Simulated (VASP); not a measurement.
Crystal: YN.

```
CELL_PARAMETERS angstrom
0.08586 2.71958 2.71958
2.71958 0.08586 2.71958
2.71958 2.71958 0.08586
ATOMIC_POSITIONS crystal
Y 0.00161 0.00161 0.00161
N 0.24839 0.24839 0.24839
```

This cell differs from its parent crystal: strain along [111] +4.9%.

Base run:

```yaml
Program: VASP 6.6.1
Functional: r2SCAN
Potentials_or_basis: VASP PAW PBE potentials, release 64 (Y_sv, N)
Cutoff: 660 eV
k_mesh: 8 × 8 × 8
Occupations: gaussian, width 0.01 eV
Spin: no spin polarisation
```

Its results: band gap on the k mesh 2.38 eV (least direct gap 2.55 eV); pressure -5.1 GPa; largest force 0.003 eV/Å.

Q: The run is repeated on the same cell with these changes: functional from r2SCAN to PBE; cutoff from 660 eV to 600 eV; occupations from gaussian, width 0.01 eV to fermi-dirac, width 0.02 eV. What comes out?

A: Band gap on the k mesh 1.93 eV (least direct gap 2.18 eV); pressure -4.5 GPa; largest force 0.005 eV/Å.

Caveats: the cell stands under tension; the structure was generated, so it needn't be the stable form of YN; the PAW data sets were made with another functional, which shifts forces and pressure a little (at least some runs).

A k mesh can miss the band edges.

Wall time of the runs with 2 atoms in the input: PBE single point, 39 s; r2SCAN single point, 3.1 min. They ran on one MPI rank of Intel Xeon Platinum 8259CL (Skylake/Cascade Lake). Launch command: `mpirun -np 1 vasp_std > vasp.out`. This isn't a like-for-like benchmark. The hosts were shared, so the times are rough.
